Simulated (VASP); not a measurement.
# Al5CrN6 (P-3m1) in VASP: notebook

Al5CrN6 is run at these levels: PBE; tasks: single point, relaxation of cell and atoms.

Everything below comes from runs of VASP 6.6.1. Logs are shortened: lines on timing, memory, paths and dates and some standing lists are left out, and cuts for length are marked.

### 1 The cell of the first run

It takes space group P-3m1 (No. 164, trigonal). The conventional cell has a = 2.892 Å, b = 2.892 Å, c = 14.187 Å, α = 90.00°, β = 90.00°, γ = 120.00°. Al (site symmetry 3m) has 6 N at 2.03 to 2.04 Å within 2.7 Å. Al (site symmetry 3m) has 6 N at 2.04 Å within 2.7 Å. Within 2.7 Å of Al (site symmetry -3m) lie 6 N at 2.04 Å. Within 3.0 Å of Cr (site symmetry -3m) lie 6 N at 2.08 Å and 6 Cr at 2.89 Å and 6 Al at 2.92 Å. Within 2.7 Å of N (site symmetry 3m) lie 6 Al at 2.04 Å. N (site symmetry 3m) has 6 Al at 2.04 Å within 2.7 Å. N (site symmetry 3m) has 3 Al at 2.03 Å and 3 Cr at 2.08 Å within 2.7 Å.

### 2 Single point, PBE, collinear spin, ferromagnetic start

Input file INCAR:

```
PREC = Accurate
ENCUT = 600
EDIFF = 1E-6
ISMEAR = 0
SIGMA = 0.1
LREAL = False
LASPH = True
NELM = 200
ALGO = Normal
ISIF = 2
LWAVE = False
LCHARG = True
ISPIN = 2
MAGMOM = 0 0 0 0 0 2.56 0 0 0 0 0 0
LORBIT = 11
LMAXMIX = 4
GGA = PE
LELF = True
LVHAR = True
NBANDS = 44
GGA_COMPAT = False
```

Input file KPOINTS:

```
Automatic mesh
0
Gamma
  6 6 2
```

Input file POSCAR:

```
Al5CrN6
1.0
    2.8920048007      0.0000000000      0.0000000000
   -1.4460024003      2.5045496253      0.0000000000
    0.0000000000      0.0000000000     14.1869998250
Al Cr N
5 1 6
Direct
    0.3333333333      0.6666666667      0.8313549640
    0.6666666667      0.3333333333      0.6655703037
    0.0000000000      0.0000000000      0.5000000000
    0.3333333333      0.6666666667      0.3344296963
    0.6666666667      0.3333333333      0.1686450360
    0.0000000000      0.0000000000      0.0000000000
    0.0000000000      0.0000000000      0.7482697097
    0.3333333333      0.6666666667      0.5827701255
    0.6666666667      0.3333333333      0.4172298745
    0.0000000000      0.0000000000      0.2517302903
    0.3333333333      0.6666666667      0.0876932249
    0.6666666667      0.3333333333      0.9123067751
```

Potentials or basis: VASP PAW PBE potentials, release 64 (Al, Cr_pv, N).

Run with:

```
> cat potpaw_PBE.64/Al/POTCAR potpaw_PBE.64/Cr_pv/POTCAR potpaw_PBE.64/N/POTCAR > POTCAR
> mpirun -np 1 vasp_std > vasp.out
```

OUTCAR:

```text
PREC = Accurate
   ENCUT = 600
   EDIFF = 1E-6
   ISMEAR = 0
   LREAL = False
   LASPH = True
   NELM = 200
   ISIF = 2
   ISPIN = 2
   LORBIT = 11
   GGA = PE

 ion  position               nearest neighbor table
   1  0.333  0.667  0.831-  12 2.03  12 2.03  12 2.03   7 2.04   7 2.04   7 2.04   2 2.88   2 2.88
                             2 2.88   6 2.92   6 2.92   6 2.92
   2  0.667  0.333  0.666-   7 2.04   7 2.04   7 2.04   8 2.04   8 2.04   8 2.04   3 2.88   3 2.88
                             3 2.88   1 2.88   1 2.88   1 2.88
   3  0.000  0.000  0.500-   8 2.04   9 2.04   8 2.04   9 2.04   9 2.04   8 2.04   2 2.88   4 2.88
                             4 2.88   2 2.88   4 2.88   2 2.88
   4  0.333  0.667  0.334-  10 2.04  10 2.04  10 2.04   9 2.04   9 2.04   9 2.04   3 2.88   3 2.88
                             3 2.88   5 2.88   5 2.88   5 2.88
   5  0.667  0.333  0.169-  11 2.03  11 2.03  11 2.03  10 2.04  10 2.04  10 2.04   4 2.88   4 2.88
                             4 2.88   6 2.92   6 2.92   6 2.92
   6  0.000  0.000  0.000-  11 2.08  12 2.08  11 2.08  12 2.08  12 2.08  11 2.08   1 2.92   5 2.92
                             1 2.92   5 2.92   1 2.92   5 2.92
   7  0.000  0.000  0.748-   2 2.04   2 2.04   2 2.04   1 2.04   1 2.04   1 2.04
   8  0.333  0.667  0.583-   3 2.04   3 2.04   3 2.04   2 2.04   2 2.04   2 2.04
   9  0.667  0.333  0.417-   3 2.04   3 2.04   3 2.04   4 2.04   4 2.04   4 2.04
  10  0.000  0.000  0.252-   4 2.04   4 2.04   4 2.04   5 2.04   5 2.04   5 2.04
  11  0.333  0.667  0.088-   5 2.03   5 2.03   5 2.03   6 2.08   6 2.08   6 2.08
  12  0.667  0.333  0.912-   1 2.03   1 2.03   1 2.03   6 2.08   6 2.08   6 2.08

  LATTYP: Found a hexagonal cell.
 ALAT       =     2.8920048007
 C/A-ratio  =     4.9055934560

  Lattice vectors:

 A1 = (   2.8920048007,   0.0000000000,   0.0000000000)
 A2 = (  -1.4460024003,   2.5045496253,   0.0000000000)
 A3 = (   0.0000000000,   0.0000000000,  14.1869998250)

Analysis of symmetry for initial positions (statically):
=====================================================================
 Subroutine PRICEL returns:
 Original cell was already a primitive cell.

 Routine SETGRP: Setting up the symmetry group for a
 hexagonal supercell.

 Subroutine GETGRP returns: Found 12 space group operations
 (whereof 12 operations were pure point group operations)
 out of a pool of 24 trial point group operations.

The static configuration has the point symmetry D_3d.

Analysis of symmetry for dynamics (positions and initial velocities):
=====================================================================
 Subroutine PRICEL returns:
 Original cell was already a primitive cell.

 Routine SETGRP: Setting up the symmetry group for a
[... 193 lines left out ...]
      5      -7.2573      1.00000
      6      -6.8861      1.00000
[... 591 lines left out ...]
     39      18.4692      0.00000
     40      19.4510      0.00000
 Fermi energy:        11.0107353941

 spin component 2

 k-point     1 :       0.0000    0.0000    0.0000
  band No.  band energies     occupation
      1     -32.3700      1.00000
      2     -31.6659      1.00000
      3     -31.6659      1.00000
      4      -7.7278      1.00000
      5      -7.2535      1.00000
      6      -6.8638      1.00000
[... 591 lines left out ...]
     39      18.6771      0.00000
     40      19.4547      0.00000
 [bands above 40 left out]

------------------------ aborting loop because EDIFF is reached ----------------------------------------

  FORCE on cell =-STRESS in cart. coord.  units (eV):
  Direction    XX          YY          ZZ          XY          YZ          ZX
  --------------------------------------------------------------------------------------
  -------------------------------------------------------------------------------------
  Total       -3.4551679     -3.4551679     -0.7751726     -0.0000000     -0.0000000      0.0000000
  in kB      -53.8716813    -53.8716813    -12.0861994     -0.0000000     -0.0000000      0.0000000
  external PRESSURE =     -39.9431873 kB  Pullay stress =       0.0000000 kB

 VOLUME and BASIS-vectors are now :
 -----------------------------------------------------------------------------
  energy-cutoff  :      600.00
  volume of cell :      102.76
      direct lattice vectors                 reciprocal lattice vectors
     2.892004801  0.000000000  0.000000000     0.345780892  0.199636691  0.000000000
    -1.446002400  2.504549625  0.000000000     0.000000000  0.399273382  0.000000000
     0.000000000  0.000000000 14.186999825     0.000000000  0.000000000  0.070487066

 POSITION                                       TOTAL-FORCE (eV/Angst)
 -----------------------------------------------------------------------------------
     -0.00000      1.66970     11.79443         0.000000      0.000000      0.211166
      1.44600      0.83485      9.44245         0.000000      0.000000      0.020354
      0.00000      0.00000      7.09350         0.000000      0.000000      0.000000
     -0.00000      1.66970      4.74455         0.000000     -0.000000     -0.020354
      1.44600      0.83485      2.39257         0.000000     -0.000000     -0.211166
      0.00000      0.00000      0.00000         0.000000      0.000000      0.000000
      0.00000      0.00000     10.61570         0.000000      0.000000     -0.007854
     -0.00000      1.66970      8.26776        -0.000000      0.000000     -0.003093
      1.44600      0.83485      5.91924        -0.000000     -0.000000      0.003093
      0.00000      0.00000      3.57130         0.000000      0.000000      0.007854
     -0.00000      1.66970      1.24410         0.000000     -0.000000      0.260987
      1.44600      0.83485     12.94290        -0.000000      0.000000     -0.260987
 -----------------------------------------------------------------------------------
    total drift:                               -0.000000      0.000000     -0.000000

  FREE ENERGIE OF THE ION-ELECTRON SYSTEM (eV)
  ---------------------------------------------------
  free  energy   TOTEN  =       -90.9521798875 eV

  energy  without entropy=      -90.9398811999  energy(sigma->0) =      -90.94603054

 total charge

# of ion       s       p       d       tot
------------------------------------------
    1        0.314   0.385   0.000   0.699
    2        0.315   0.390   0.000   0.705
    3        0.314   0.390   0.000   0.704
    4        0.315   0.390   0.000   0.705
    5        0.314   0.385   0.000   0.699
    6        0.300   6.356   4.182  10.838
    7        1.217   2.617   0.000   3.834
    8        1.216   2.622   0.000   3.837
    9        1.216   2.622   0.000   3.837
   10        1.217   2.617   0.000   3.834
   11        1.225   2.551   0.000   3.775
   12        1.225   2.551   0.000   3.775
--------------------------------------------------
tot          9.184  23.876   4.182  37.242

 magnetization (x)

# of ion       s       p       d       tot
------------------------------------------
    1        0.003  -0.000   0.000   0.002
    2        0.000   0.000   0.000   0.000
    3        0.000   0.000   0.000   0.000
    4        0.000   0.000   0.000   0.000
    5        0.003  -0.000   0.000   0.002
    6        0.009   0.010   1.222   1.241
    7        0.000  -0.000   0.000   0.000
    8        0.000  -0.000   0.000  -0.000
    9        0.000  -0.000   0.000  -0.000
   10        0.000  -0.000   0.000   0.000
   11       -0.001   0.007   0.000   0.006
   12       -0.001   0.007   0.000   0.006
--------------------------------------------------
tot          0.012   0.024   1.222   1.258
```

OSZICAR:

```text
N       E                     dE             d eps       ncg     rms          rms(c)
DAV:   1     0.425427100951E+03    0.42543E+03   -0.29311E+04  2464   0.139E+03
DAV:   2    -0.683606786263E+02   -0.49379E+03   -0.46985E+03  2832   0.358E+02
DAV:   3    -0.104560070105E+03   -0.36199E+02   -0.35559E+02  3060   0.106E+02
DAV:   4    -0.105359346457E+03   -0.79928E+00   -0.79463E+00  3256   0.159E+01
[... 23 lines left out ...]
DAV:  28    -0.909521777192E+02    0.45584E-04   -0.24471E-04  3100   0.420E-02    0.336E-02
DAV:  29    -0.909521811277E+02   -0.34086E-05   -0.70388E-06  2920   0.161E-02    0.182E-02
DAV:  30    -0.909521813510E+02   -0.22329E-06   -0.41336E-05  2804   0.164E-02    0.111E-02
DAV:  31    -0.909521796114E+02    0.17396E-05   -0.85879E-06  2300   0.115E-02    0.178E-03
DAV:  32    -0.909521798875E+02   -0.27613E-06   -0.37160E-07  1376   0.398E-03
   1 F= -.90952180E+02 E0= -.90946031E+02  d E =-.122987E-01  mag=     1.2998
```

stdout:

```text
POSCAR found type information on POSCAR AlCrN
 POSCAR found :  3 types and      12 ions
 scaLAPACK will be used
 LDA part: xc-table for (Slater+PW92), standard interpolation
 POSCAR, INCAR and KPOINTS ok, starting setup
 FFT: planning ... GRIDC
 FFT: planning ... GRID_SOFT
 FFT: planning ... GRID
 WAVECAR not read
 entering main loop
```

It took 5.8 min on 1 thread of Oxide Virtual Turin-like, shared host; peak memory 0.33 GiB.

Results:

```
Free energy                                           : -90.9522 eV
Pressure                                              : -4.0 GPa
Largest force                                         : 0.261 eV/Å
Net moment                                            : 1.30 μB per cell
Site moments                                          : Al +0.00; Cr +1.24; N +0.00, -0.00, +0.01 (each value once) μB
Valence electrons inside the program's atomic spheres : Al 0.70; Cr 10.84; N 3.83, 3.84, 3.77 (each value once)
```

Forces on the atoms (eV/Å):
```
Al   0.000  0.000  0.211
Al   0.000  0.000  0.020
Al   0.000  0.000  0.000
Al   0.000  0.000 -0.020
Al   0.000  0.000 -0.211
Cr   0.000  0.000  0.000
N    0.000  0.000 -0.008
N    0.000  0.000 -0.003
N    0.000  0.000  0.003
N    0.000  0.000  0.008
N    0.000  0.000  0.261
N    0.000  0.000 -0.261
```

Stress tensor (GPa, compression positive):
```
-5.39  0.00  0.00
 0.00 -5.39  0.00
 0.00  0.00 -1.21
```

Levels at points of the mesh, in eV from the Fermi level:
Spin up:
| k point | band 26 | band 27 | band 28 | band 29 | band 30 | band 31 | band 32 | band 33 |
| --- | --- | --- | --- | --- | --- | --- | --- | --- |
| (0.00, 0.00, 0.00) | -1.56 | -1.52 | -1.35 | -1.35 | -0.45 | 1.88 | 1.88 | 3.98 |
| (0.50, 0.00, 0.00) | -2.84 | -2.77 | -2.05 | -0.22 | 0.44 | 1.94 | 2.70 | 3.15 |
| (0.00, 0.00, 0.50) | -1.63 | -1.63 | -1.35 | -1.35 | -0.38 | 1.88 | 1.88 | 4.20 |
| (0.50, 0.00, 0.50) | -2.94 | -2.64 | -2.02 | -0.22 | 0.44 | 1.94 | 2.66 | 3.19 |
Spin down:
```csv
k point,band 26,band 27,band 28,band 29,band 30,band 31
"(0.00, 0.00, 0.00)",-1.54,-1.53,-0.07,0.35,0.35,2.40
"(0.50, 0.00, 0.00)",-2.80,-2.76,-1.12,1.41,1.60,2.61
"(0.00, 0.00, 0.50)",-1.60,-1.60,-0.02,0.35,0.35,2.40
"(0.50, 0.00, 0.50)",-2.92,-2.62,-1.10,1.43,1.60,2.61
```

Caveat: the k points lie up to 0.42 Å⁻¹ apart; a cell with one magnetic atom can't hold antiferromagnetic order, which such compounds often take. With open d or f shells a metallic result of PBE can be an artefact of self-interaction; +U or a hybrid may open a gap.

### 3 Relaxation of cell and atoms, PBE, collinear spin, ferromagnetic start

This run uses another cell than the first one, of 12.62 Å³/atom.

Input file INCAR:

```
SYSTEM = Al5CrN6
PREC = Accurate
ENCUT = 600
EDIFF = 1E-7
ISMEAR = 0
SIGMA = 0.1
LREAL = .False.
LASPH = .True.
NELM = 200
ALGO = Normal
ISIF = 3
LWAVE = .False.
LCHARG = .False.
ISPIN = 2
MAGMOM = 0 0 0 0 0 3 0 0 0 0 0 0
LORBIT = 11
LMAXMIX = 4
GGA = PE
IBRION = 2
NSW = 90
EDIFFG = -0.04
GGA_COMPAT = .False.
NELMIN = 4
```

Input file KPOINTS:

```
regular mesh
0
Gamma
  6 6 1
  0 0 0
```

Input file POSCAR:

```
Al5CrN6
1.0
    3.2928471800      0.0000000000      0.0000000000
   -1.6464235900      2.8516893100      0.0000000000
    0.0000000000      0.0000000000     16.1315908000
Al Cr N
5 1 6
Direct
    0.3333333300      0.6666666700      0.8333333300
    0.6666666700      0.3333333300      0.6666666700
    0.0000000000      0.0000000000      0.5000000000
    0.3333333300      0.6666666700      0.3333333300
    0.6666666700      0.3333333300      0.1666666700
    0.0000000000      0.0000000000      0.0000000000
    0.0000000000      0.0000000000      0.7500000000
    0.3333333300      0.6666666700      0.5833333300
    0.6666666700      0.3333333300      0.4166666700
    0.0000000000      0.0000000000      0.2500000000
    0.3333333300      0.6666666700      0.0833333300
    0.6666666700      0.3333333300      0.9166666700
```

Potentials or basis: VASP PAW PBE potentials, release 64 (Al, Cr_pv, N).

Run with:

```
> cat potpaw_PBE.64/Al/POTCAR potpaw_PBE.64/Cr_pv/POTCAR potpaw_PBE.64/N/POTCAR > POTCAR
> mpirun -np 1 vasp_std > vasp.out
```

It took 47 min on 1 thread of Oxide Virtual Turin-like, shared host; peak memory 0.4 GiB.

The run converged. Its results:

- Free energy: -91.0536 eV
- Relaxed volume: 8.43 Å³/atom
- Relaxed cell: a = 2.869 Å, b = 2.869 Å, c = 14.197 Å, α = 90.00°, β = 90.00°, γ = 120.00°
- Space group after relaxing (to 0.1 Å): P-3m1 (No. 164)
- Energy gained by relaxing: 755.6 meV/atom
- Ionic steps: 14
- Pressure after relaxing: -0.1 GPa
- Largest force after relaxing: 0.020 eV/Å
- Net moment: 1.31 μB per cell
- Site moments: Al +0.00; Cr +1.24; N +0.00, -0.00, +0.01 (each value once) μB
- Valence electrons inside the program's atomic spheres: Al 0.71; Cr 10.85; N 3.82, 3.83, 3.76 (each value once)

Forces on the atoms (eV/Å):
```
Al   0.000  0.000  0.020
Al   0.000  0.000 -0.003
Al   0.000  0.000  0.000
Al   0.000  0.000  0.003
Al   0.000  0.000 -0.020
Cr   0.000  0.000  0.000
N    0.000  0.000 -0.019
N    0.000  0.000  0.020
N    0.000  0.000 -0.020
N    0.000  0.000  0.019
N    0.000  0.000 -0.005
N    0.000  0.000  0.005
```

The path:
```csv
step,energy change (eV),largest force (eV/Å),pressure (GPa),volume (Å³)
1,0.0000,0.4023,-43.11,151.48
2,-7.3915,1.4143,45.50,88.55
3,-8.9834,1.0658,-3.10,102.56
4,-8.9964,1.0882,-0.33,101.44
5,-8.9928,1.1061,1.91,100.58
6,-9.0389,0.6771,2.38,100.32
7,-9.0425,0.5072,2.25,100.37
8,-9.0555,0.2547,-1.74,101.90
9,-9.0583,0.1773,-0.61,101.44
10,-9.0628,0.1211,-0.18,101.26
11,-9.0647,0.1117,0.33,101.05
12,-9.0669,0.0812,0.05,101.15
13,-9.0669,0.0822,0.06,101.14
14,-9.0674,0.0201,-0.11,101.21
```

Final structure:
```
Al Cr N
1.0
     2.86914    0.00000    0.00000
    -1.43457    2.48475    0.00000
     0.00000    0.00000   14.19684
Al Cr N
5 1 6
Direct
  0.33333 0.66667 0.83132
  0.66667 0.33333 0.66558
  0.00000 0.00000 0.50000
  0.33333 0.66667 0.33442
  0.66667 0.33333 0.16868
  0.00000 0.00000 0.00000
  0.00000 0.00000 0.74825
  0.33333 0.66667 0.58272
  0.66667 0.33333 0.41728
  0.00000 0.00000 0.25175
  0.33333 0.66667 0.08862
  0.66667 0.33333 0.91138
```

Levels at points of the mesh, in eV from the Fermi level:
Spin up:
```csv
k point,band 26,band 27,band 28,band 29,band 30,band 31,band 32,band 33
"(0.00, 0.00, 0.00)",-1.41,-1.41,-1.31,-1.31,-0.50,1.87,1.87,4.34
"(0.50, 0.00, 0.00)",-2.74,-2.64,-2.11,-0.14,0.49,1.95,2.76,3.47
```
Spin down:
```tsv
k point	band 25	band 26	band 27	band 28	band 29	band 30	band 31	band 32
(0.00, 0.00, 0.00)	-1.48	-1.40	-1.40	-0.09	0.38	0.38	2.39	2.39
(0.50, 0.00, 0.00)	-2.87	-2.70	-2.63	-1.16	1.47	1.67	2.62	3.32
```

Caveat: the k points lie up to 0.44 Å⁻¹ apart in the final cell; the volume moved by over 15 % at a fixed basis, so the end points are rough; a cell with one magnetic atom can't hold antiferromagnetic order, which such compounds often take. With open d or f shells a metallic result of PBE can be an artefact of self-interaction; +U or a hybrid may open a gap.
